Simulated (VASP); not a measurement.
# MoS2 in VASP: a series of runs

The runs below take MoS2 through single point, with r2SCAN.

Everything below comes from runs of VASP 6.6.1. Logs are shortened: lines on timing, memory, paths and dates and some standing lists are left out, and cuts for length are marked.

## (1) The cell of the first run

The cell holds a slab with vacuum, 3 atoms: a = 3.184 Å, b = 3.184 Å, c = 17.335 Å, α = 90.00°, β = 90.00°, γ = 120.00°.

## (2) Single point, r2SCAN

POSCAR

```
MoS2
1.0
    3.1841260800      0.0000000000      0.0000000000
   -1.5920630400      2.7575340800      0.0000000000
    0.0000000000      0.0000000000     17.3345999500
Mo S
1 2
Direct
   -0.0031753692     -0.0021108241     -0.0000532200
    0.3364710165      0.6672109938      0.0892037564
    0.3396989780      0.6724396682      0.9109555435
```

INCAR.step1

```
SYSTEM = MoS2
PREC = Accurate ; ENCUT = 550
ISMEAR = -1 ; SIGMA = 0.01
LREAL = .False. ; LASPH = .True.
NELM = 120 ; NBANDS = 20
GGA = PE ; ALGO = Normal
EDIFF = 1E-5 ; LWAVE = .True.
LCHARG = .False. ; GGA_COMPAT = .False.
```

INCAR.step2

```
SYSTEM = MoS2
PREC = Accurate ; ENCUT = 550
EDIFF = 1E-6 ; ISMEAR = -1
SIGMA = 0.01 ; LREAL = .False.
LASPH = .True. ; NELM = 120
ALGO = Normal ; ISIF = 2
LWAVE = .False. ; LCHARG = .True.
METAGGA = R2SCAN ; LMIXTAU = .True.
LELF = .True. ; LVHAR = .True.
NBANDS = 20 ; ISTART = 1
GGA_COMPAT = .False.
```

KPOINTS

```
Automatic mesh
0
Gamma
  3 3 1
  0 0 0
```

Potentials or basis: VASP PAW PBE potentials, release 64 (Mo_sv, S).

Launch:

```
> cat potpaw_PBE.64/Mo_sv/POTCAR potpaw_PBE.64/S/POTCAR > POTCAR
> cp INCAR.step1 INCAR
> mpirun -np 1 vasp_std > vasp.out
> cp INCAR.step2 INCAR
> mpirun -np 1 vasp_std > vasp.out
```

OUTCAR:

```text
SYSTEM = MoS2
   PREC = Accurate
   ENCUT = 550
   EDIFF = 1E-6
   ISMEAR = -1
   LREAL = .False.
   LASPH = .True.
   NELM = 120
   ISIF = 2
   METAGGA = R2SCAN
   ISTART = 1

 ion  position               nearest neighbor table
   1  0.997  0.998  1.000-   3 2.38   2 2.39   3 2.40   2 2.41   2 2.41   3 2.42
   2  0.336  0.667  0.089-   1 2.39   1 2.41   1 2.41
   3  0.340  0.672  0.911-   1 2.38   1 2.40   1 2.42

  LATTYP: Found a hexagonal cell.
 ALAT       =     3.1841260800
 C/A-ratio  =     5.4440683297

  Lattice vectors:

 A1 = (   3.1841260800,   0.0000000000,   0.0000000000)
 A2 = (  -1.5920630400,   2.7575340800,   0.0000000000)
 A3 = (   0.0000000000,   0.0000000000,  17.3345999500)

Analysis of symmetry for initial positions (statically):
=====================================================================
 Subroutine PRICEL returns:
 Original cell was already a primitive cell.

 Routine SETGRP: Setting up the symmetry group for a
 hexagonal supercell.

 Subroutine GETGRP returns: Found  1 space group operations
 (whereof  1 operations were pure point group operations)
 out of a pool of 24 trial point group operations.

The static configuration has the point symmetry C_1 .

Analysis of symmetry for dynamics (positions and initial velocities):
=====================================================================
 Subroutine PRICEL returns:
 Original cell was already a primitive cell.

 Routine SETGRP: Setting up the symmetry group for a
 hexagonal supercell.

 Subroutine GETGRP returns: Found  1 space group operations
 (whereof  1 operations were pure point group operations)
 out of a pool of 24 trial point group operations.

The dynamic configuration has the point symmetry C_1 .

 Subroutine INISYM returns: Found  1 space group operations
 (whereof  1 operations are pure point group operations),
 and found     1 'primitive' translations

----------------------------------------------------------------------------------------

                                     Primitive cell

  volume of cell :     152.2036

  direct lattice vectors                    reciprocal lattice vectors
     3.184126080  0.000000000  0.000000000     0.314057916  0.181321422  0.000000000
    -1.592063040  2.757534080  0.000000000     0.000000000  0.362642844  0.000000000
     0.000000000  0.000000000 17.334599950     0.000000000  0.000000000  0.057688092

  length of vectors
     3.184126080  3.184126085 17.334599950     0.362642844  0.362642844  0.057688092

  position of ions in fractional coordinates (direct lattice)
     0.996824631  0.997889176  0.999946780
     0.336471016  0.667210994  0.089203756
     0.339698978  0.672439668  0.910955544

  ion indices of the primitive-cell ions
   primitive index   ion index
                 1           1
                 2           2
                 3           3

----------------------------------------------------------------------------------------

 KPOINTS: Automatic mesh

Automatic generation of k-mesh.
 Grid dimensions read from file:
 generate k-points for:    3    3    1

 Generating k-lattice:

  Cartesian coordinates                     Fractional coordinates (reciprocal lattice)
     0.104685972  0.060440474  0.000000000     0.333333333 -0.000000000  0.000000000
     0.000000000  0.120880948  0.000000000     0.000000000  0.333333333  0.000000000
     0.000000000  0.000000000  0.057688092     0.000000000  0.000000000  1.000000000

  Length of vectors
     0.120880948  0.120880948  0.057688092

  Shift w.r.t. Gamma in fractional coordinates (k-lattice)
     0.000000000  0.000000000  0.000000000

 Subroutine IBZKPT returns following result:
 ===========================================

 Found      5 irreducible k-points:

 Following reciprocal coordinates:
            Coordinates               Weight
  0.000000  0.000000  0.000000      1.000000
  0.333333  0.000000  0.000000      2.000000
  0.000000  0.333333  0.000000      2.000000
 -0.333333  0.333333  0.000000      2.000000
  0.333333  0.333333  0.000000      2.000000
   k-points           NKPTS =      5   k-points in BZ     NKDIM =      5   number of bands    NBANDS=     20
   number of dos      NEDOS =    301   number of ions     NIONS =      3
   total plane-waves  NPLWV =  80640
   dimension x,y,z NGX =    24 NGY =   24 NGZ =  140
   dimension x,y,z NGXF=    48 NGYF=   48 NGZF=  280
   ions per type =               1   2
   NGX,Y,Z   is equivalent  to a cutoff of  12.53, 12.53, 13.43 a.u.
   NGXF,Y,Z  is equivalent  to a cutoff of  25.06, 25.06, 26.85 a.u.
 SYSTEM =  MoS2
   PREC   = accura    normal or accurate (medium, high low for compatibility)
   ISTART =      1    job   : 0-new  1-cont  2-samecut
   ICHARG =      0    charge: 1-file 2-atom 10-const
   ISPIN  =      1    spin polarized calculation?
   LNONCOLLINEAR =      F non collinear calculations
   LSORBIT =      F    spin-orbit coupling
   LASPH  =      T    aspherical Exc in radial PAW
   ENCUT  =  550.0 eV  40.42 Ry    6.36 a.u.   6.09  6.09 33.15*2*pi/ulx,y,z
   NELM   =    120;   NELMIN=  2; NELMDL=  0     # of ELM steps
   EDIFF  = 0.1E-05   stopping-criterion for ELM
   LREAL  =      F    real-space projection
   EDIFFG = 0.1E-04   stopping-criterion for IOM
   NSW    =      0    number of steps for IOM
   IBRION =     -1    ionic relax: 0-MD 1-quasi-New 2-CG
   NFREE  =      0    steps in history (QN), initial steepest desc. (CG)
   ISIF   =      2    stress and relaxation
   ISYM   =      2    0-nonsym 1-usesym 2-fastsym
   POTIM  = 0.5000    time-step for ionic-motion
   TEBEG  =    0.0;   TEEND  =   0.0 temperature during run
   PSTRESS=    0.0 pullay stress
   NELECT =      26.0000    total number of electrons
   NUPDOWN=      -1.0000    fix difference up-down
   EMIN   =  10.00;   EMAX   =-10.00  energy-range for DOS
   EFERMI =   0.00;   METHOD = LEGACY
   ISMEAR =    -1;   SIGMA  =   0.01  broadening in eV -4-tet -1-fermi 0-gaus
   EFERMI_NEDOS =   21; number of points for ismear=-14 and -15
   IALGO  =     38    algorithm
   IMIX   =      4    mixing-type and parameters
     AMIX     =   0.40;   BMIX     =  1.00
     AMIX_MAG =   1.60;   BMIX_MAG =  1.00
  volume/ion in A,a.u.               =      50.73       342.37
  Fermi-wavevector in a.u.,A,eV,Ry     =   0.908359  1.716550 11.226391  0.825116
  Thomas-Fermi vector in A             =   2.032276
   LORBIT       =      0    0 simple, 1 ext, 2 COOP (PROOUT), +10 PAW based schemes
   METAGGA = R2SCAN    functional components
   LHFCALC =     F    Hartree Fock is set to
   AEXX    =    0.0000 exact exchange contribution
   IVDW    =     0    specifies the selected vdW correction
   LEPSILON=     F    determine dielectric tensor
   LRPA    =     F    only Hartree local field effects (RPA)
 non-spin polarized calculation
  energy-cutoff  :      550.00
  volume of cell :      152.20
 maximum number of plane-waves:      4506
   NGX = 13   NGY = 13   NGZ = 67

 number of electron      25.9999999 magnetization

 Free energy of the ion-electron system (eV)
  ---------------------------------------------------
  ext. energy  EPLUGINS =         0.00000000
  ---------------------------------------------------
  free energy    TOTEN  =       -45.02955490 eV

  energy without entropy =      -45.02955490  energy(sigma->0) =      -45.02955490

 E-fermi :  -1.2970     XC(G=0):  -4.4394

 val. band max:       -1.5299619232   @ k =   0.0000   0.0000   0.0000
 cond. band min:       0.1486785545   @ k =   0.3333   0.3333   0.0000
 fundamental gap:      1.6786404777
 Fermi energy:        -1.2970185848

 k-point     1 :       0.0000    0.0000    0.0000
  band No.  band energies     occupation
      1     -64.3322      2.00000
      2     -37.8123      2.00000
      3     -37.5212      2.00000
      4     -37.5164      2.00000
      5     -16.4540      2.00000
      6     -15.0417      2.00000
[... 12 lines left out ...]
     19       4.7489      0.00000
     20       5.1152      0.00000

 k-point     2 :       0.3333    0.0000    0.0000
  band No.  band energies     occupation
      1     -64.3010      2.00000
      2     -37.8259      2.00000
      3     -37.7492      2.00000
      4     -37.5861      2.00000
      5     -15.0859      2.00000
      6     -14.5476      2.00000
[... 12 lines left out ...]
     19       6.5369      0.00000
     20       6.8419      0.00000

 k-point     3 :       0.0000    0.3333    0.0000
  band No.  band energies     occupation
      1     -64.3011      2.00000
      2     -37.8196      2.00000
      3     -37.7501      2.00000
      4     -37.5897      2.00000
      5     -15.1053      2.00000
      6     -14.5175      2.00000
[... 12 lines left out ...]
     19       6.5387      0.00000
     20       6.8368      0.00000

 k-point     4 :      -0.3333    0.3333    0.0000
  band No.  band energies     occupation
      1     -64.3011      2.00000
      2     -37.8209      2.00000
      3     -37.7499      2.00000
      4     -37.5889      2.00000
      5     -15.1013      2.00000
      6     -14.5236      2.00000
[... 12 lines left out ...]
     19       6.5393      0.00000
     20       6.8375      0.00000

 k-point     5 :       0.3333    0.3333    0.0000
  band No.  band energies     occupation
      1     -64.2854      2.00000
      2     -37.8227      2.00000
      3     -37.7732      2.00000
      4     -37.7183      2.00000
      5     -14.2453      2.00000
      6     -14.1691      2.00000
[... 12 lines left out ...]
     19       6.5606      0.00000
     20       8.6322      0.00000

------------------------ aborting loop because EDIFF is reached ----------------------------------------

  FORCE on cell =-STRESS in cart. coord.  units (eV):
  Direction    XX          YY          ZZ          XY          YZ          ZX
  --------------------------------------------------------------------------------------
  -------------------------------------------------------------------------------------
  Total        0.2887848      0.1184379      0.0013598      0.0975204      0.2225009      0.0389256
  in kB        3.0399044      1.2467417      0.0143141      1.0265522      2.3421641      0.4097522
  external PRESSURE =       1.4336534 kB  Pullay stress =       0.0000000 kB

 VOLUME and BASIS-vectors are now :
 -----------------------------------------------------------------------------
  energy-cutoff  :      550.00
  volume of cell :      152.20
      direct lattice vectors                 reciprocal lattice vectors
     3.184126080  0.000000000  0.000000000     0.314057916  0.181321422  0.000000000
    -1.592063040  2.757534080  0.000000000     0.000000000  0.362642844  0.000000000
     0.000000000  0.000000000 17.334599950     0.000000000  0.000000000  0.057688092

 POSITION                                       TOTAL-FORCE (eV/Angst)
 -----------------------------------------------------------------------------------
      1.58531      2.75171     17.33368         0.386205      0.330974      0.078966
      0.00912      1.83986      1.54631        -0.180227     -0.093175     -0.033842
      0.01108      1.85428     15.79105        -0.205978     -0.237798     -0.045124
 -----------------------------------------------------------------------------------
    total drift:                               -0.000398     -0.000384     -0.000046

  FREE ENERGIE OF THE ION-ELECTRON SYSTEM (eV)
  ---------------------------------------------------
  free  energy   TOTEN  =       -45.0295548998 eV

  energy  without entropy=      -45.0295548998  energy(sigma->0) =      -45.02955490
```

It took 2.9 min on 1 thread of Intel Xeon (Emerald Rapids), shared host; peak memory 0.28 GiB.

Results:

* Free energy: -45.0296 eV
* Largest force: 0.515 eV/Å
* Band gap on the k mesh: 1.68 eV (least direct gap 1.74 eV)

Forces on the atoms (eV/Å):
```
Mo   0.386  0.331  0.079
S   -0.180 -0.093 -0.034
S   -0.206 -0.238 -0.045
```

Caveat: the k points lie up to 0.76 Å⁻¹ apart; there is no dipole correction, which matters where the two faces differ; the PAW data sets were made with another functional, which shifts forces and pressure a little.

## (3) Single point, r2SCAN

POSCAR

```
MoS2
1.0
    3.1841260800      0.0000000000      0.0000000000
   -1.5920630400      2.7575340800      0.0000000000
    0.0000000000      0.0000000000     17.3345999500
Mo S
1 2
Direct
   -0.0034752478     -0.0023102071     -0.0000581025
    0.3367632950      0.6672555474      0.0891732871
    0.3403041842      0.6729918331      0.9110006295
```

INCAR.step1

```
ALGO = Normal
EDIFF = 1E-5
ENCUT = 550
GGA = PE
GGA_COMPAT = False
ISMEAR = -1
LASPH = True
LCHARG = False
LREAL = False
LWAVE = True
NBANDS = 20
NELM = 120
PREC = Accurate
SIGMA = 0.01
```

INCAR.step2

```
ALGO = Normal
EDIFF = 1E-6
ENCUT = 550
GGA_COMPAT = False
ISIF = 2
ISMEAR = -1
ISTART = 1
LASPH = True
LCHARG = False
LMIXTAU = True
LREAL = False
LWAVE = False
METAGGA = R2SCAN
NBANDS = 20
NELM = 120
PREC = Accurate
SIGMA = 0.01
```

KPOINTS

```
k-points
0
Gamma
  3 3 1
```

Potentials or basis: VASP PAW PBE potentials, release 64 (Mo_sv, S).

Launch:

```
> cat potpaw_PBE.64/Mo_sv/POTCAR potpaw_PBE.64/S/POTCAR > POTCAR
> cp INCAR.step1 INCAR
> mpirun -np 1 vasp_std > vasp.out
> cp INCAR.step2 INCAR
> mpirun -np 1 vasp_std > vasp.out
```

Wall time 1.7 min (1 thread of Intel Xeon 8481C, shared host); peak memory 0.29 GiB.

It converged, with:

```yaml
Free_energy: -45.0283 eV
Largest_force: 0.564 eV/Å
Band_gap_on_the_k_mesh: 1.67 eV (least direct gap 1.74 eV)
```

Forces in eV/Å, atoms in the order of the input:
```
Mo   0.424  0.363  0.087
S   -0.197 -0.102 -0.024
S   -0.226 -0.261 -0.063
```

Levels at points of the mesh, in eV from the valence-band top:
```
           k point  band 11  band 12  band 13  band 14  band 15  band 16
(0.00, 0.00, 0.00)    -1.89    -1.68     0.00     2.70     2.97     3.08
```

Caveat: the k points lie up to 0.76 Å⁻¹ apart; there is no dipole correction, which matters where the two faces differ; the PAW data sets were made with another functional, which shifts forces and pressure a little.

## (4) Single point, r2SCAN

POSCAR

```
MoS2
1.0
    3.1841260800      0.0000000000      0.0000000000
   -1.5920630400      2.7575340800      0.0000000000
    0.0000000000      0.0000000000     17.3345999500
Mo S
1 2
Direct
   -0.0028709235     -0.0019084179     -0.0000482226
    0.3361731973      0.6671638921      0.0892340724
    0.3390856444      0.6718810037      0.9109102672
```

INCAR.step1

```
PREC = Accurate
ENCUT = 550
ISMEAR = -1
SIGMA = 0.01
LREAL = F
LASPH = T
NELM = 120
NBANDS = 20
GGA = PE
ALGO = Normal
EDIFF = 1E-5
LWAVE = T
LCHARG = F
GGA_COMPAT = F
```

INCAR.step2

```
PREC = Accurate
ENCUT = 550
EDIFF = 1E-6
ISMEAR = -1
SIGMA = 0.01
LREAL = F
LASPH = T
NELM = 120
ALGO = Normal
ISIF = 2
LWAVE = F
LCHARG = F
METAGGA = R2SCAN
LMIXTAU = T
NBANDS = 20
ISTART = 1
GGA_COMPAT = F
```

KPOINTS

```
regular mesh
0
Gamma
  3 3 1
```

Launch:

```
> cat potpaw_PBE.64/Mo_sv/POTCAR potpaw_PBE.64/S/POTCAR > POTCAR
> cp INCAR.step1 INCAR
> mpirun -np 1 vasp_std > vasp.out
> cp INCAR.step2 INCAR
> mpirun -np 1 vasp_std > vasp.out
```

It took 1.7 min on 1 thread of Intel Xeon (Emerald Rapids), shared host; peak memory 0.29 GiB.

It converged, with:

```yaml
Free_energy: -45.0307 eV
Largest_force: 0.464 eV/Å
Band_gap_on_the_k_mesh: 1.68 eV (least direct gap 1.74 eV)
```

Forces in eV/Å, atoms in the order of the input:
```
Mo   0.348  0.299  0.071
S   -0.163 -0.084 -0.044
S   -0.186 -0.215 -0.027
```

Levels at points of the mesh, in eV from the valence-band top:
```tsv
k point	band 11	band 12	band 13	band 14	band 15	band 16
(0.00, 0.00, 0.00)	-1.87	-1.69	0.00	2.73	2.95	3.09
```

Caveat: the k points lie up to 0.76 Å⁻¹ apart; there is no dipole correction, which matters where the two faces differ; the PAW data sets were made with another functional, which shifts forces and pressure a little.

## (5) Single point, r2SCAN

POSCAR

```
MoS2
1.0
    3.1841260800      0.0000000000      0.0000000000
   -1.5920630400      2.7575340800      0.0000000000
    0.0000000000      0.0000000000     17.3345999500
Mo S
1 2
Direct
   -0.0016164397     -0.0010744799     -0.0000273184
    0.3349372702      0.6669549531      0.0893529292
    0.3365671196      0.6695941118      0.9107288335
```

INCAR.step1

```
PREC = Accurate
ENCUT = 550
ISMEAR = -1
SIGMA = 0.01
LREAL = False
LASPH = True
NELM = 120
NBANDS = 20
GGA = PE
ALGO = Normal
EDIFF = 1E-5
LWAVE = True
LCHARG = False
GGA_COMPAT = False
```

INCAR.step2

```
PREC = Accurate
ENCUT = 550
EDIFF = 1E-6
ISMEAR = -1
SIGMA = 0.01
LREAL = False
LASPH = True
NELM = 120
ALGO = Normal
ISIF = 2
LWAVE = False
LCHARG = False
METAGGA = R2SCAN
LMIXTAU = True
NBANDS = 20
ISTART = 1
GGA_COMPAT = False
```

KPOINTS

```
Automatic mesh
0
Gamma
  3 3 1
```

Launch:

```
> cat potpaw_PBE.64/Mo_sv/POTCAR potpaw_PBE.64/S/POTCAR > POTCAR
> cp INCAR.step1 INCAR
> mpirun -np 1 vasp_std > vasp.out
> cp INCAR.step2 INCAR
> mpirun -np 1 vasp_std > vasp.out
```

Run time: 90 s. Hardware: 1 thread of Intel Xeon 8481C, shared host; peak memory 0.28 GiB.

The run converged. Its results:

| Item | Value |
| --- | --- |
| Free energy | -45.0340 eV |
| Largest force | 0.260 eV/Å |
| Band gap on the k mesh | 1.70 eV (least direct gap 1.75 eV) |

Forces on the atoms (eV/Å):
```
Mo   0.195  0.167  0.039
S   -0.092 -0.047 -0.083
S   -0.103 -0.120  0.044
```

Levels at points of the mesh, in eV from the valence-band top:
```csv
k point,band 9,band 10,band 11,band 12,band 13,band 14,band 15,band 16,band 17,band 18
"(0.00, 0.00, 0.00)",-2.86,-1.96,-1.82,-1.71,0.00,2.79,2.91,3.11,3.16,5.90
```

Caveat: the k points lie up to 0.76 Å⁻¹ apart; there is no dipole correction, which matters where the two faces differ; the PAW data sets were made with another functional, which shifts forces and pressure a little.

## (6) Single point, r2SCAN

POSCAR

```
MoS2
1.0
    3.1841260800      0.0000000000      0.0000000000
   -1.5920630400      2.7575340800      0.0000000000
    0.0000000000      0.0000000000     17.3345999500
Mo S
1 2
Direct
   -0.0046203738     -0.0030717667     -0.0000762514
    0.3378666379      0.6674035300      0.0890507793
    0.3426280051      0.6751230660      0.9111774735
```

INCAR.step1

```
  PREC = Accurate
  ENCUT = 550
  ISMEAR = -1
  SIGMA = 0.01
  LREAL = F
  LASPH = T
  NELM = 120
  NBANDS = 20
  GGA = PE
  ALGO = Normal
  EDIFF = 1E-5
  LWAVE = T
  LCHARG = F
  GGA_COMPAT = F
```

INCAR.step2

```
  PREC = Accurate
  ENCUT = 550
  EDIFF = 1E-6
  ISMEAR = -1
  SIGMA = 0.01
  LREAL = F
  LASPH = T
  NELM = 120
  ALGO = Normal
  ISIF = 2
  LWAVE = F
  LCHARG = F
  METAGGA = R2SCAN
  LMIXTAU = T
  NBANDS = 20
  ISTART = 1
  GGA_COMPAT = F
```

KPOINTS is that of step 5.

Potentials or basis: VASP PAW PBE potentials, release 64 (Mo_sv, S).

Launch:

```
> cat potpaw_PBE.64/Mo_sv/POTCAR potpaw_PBE.64/S/POTCAR > POTCAR
> cp INCAR.step1 INCAR
> mpirun -np 1 vasp_std > vasp.out
> cp INCAR.step2 INCAR
> mpirun -np 1 vasp_std > vasp.out
```

Run time: 70 s. Hardware: 1 thread of Intel Xeon 8481C, shared host; peak memory 0.29 GiB.

It converged, with:

| Property | Result |
| --- | --- |
| Free energy | -45.0222 eV |
| Largest force | 0.756 eV/Å |
| Band gap on the k mesh | 1.66 eV (least direct gap 1.74 eV) |

Forces on the atoms (eV/Å):
```
Mo   0.568  0.485  0.118
S   -0.263 -0.135  0.019
S   -0.305 -0.350 -0.137
```

Levels at points of the mesh, in eV from the valence-band top:
```tsv
k point	band 9	band 10	band 11	band 12	band 13	band 14	band 15	band 16	band 17	band 18
(0.00, 0.00, 0.00)	-2.90	-2.02	-1.91	-1.66	0.00	2.65	3.00	3.06	3.21	5.88
```

Caveat: the k points lie up to 0.76 Å⁻¹ apart; there is no dipole correction, which matters where the two faces differ; the PAW data sets were made with another functional, which shifts forces and pressure a little.

## (7) Overview

| cell | gap on the mesh (eV) | largest force (eV/Å) |
| --- | --- | --- |
| as given, atomic positions A | 1.68 | 0.51 |
| as given, atomic positions B | 1.67 | 0.56 |
| as given, atomic positions C | 1.68 | 0.46 |
| as given, atomic positions D | 1.70 | 0.26 |
| as given, atomic positions E | 1.66 | 0.76 |

Alike in all rows: task single point; level r2SCAN; potentials or basis VASP PAW PBE potentials, release 64 (Mo_sv, S); no spin polarisation; k mesh 3 × 3 × 1; cutoff (eV) 550; smearing fermi-dirac 0.01 eV.

Caveats: all runs use coarse meshes; there is no dipole correction, which matters where the two faces differ; the PAW data sets were made with another functional, which shifts forces and pressure a little.

Absolute energies hang on the potentials; compare differences alone.
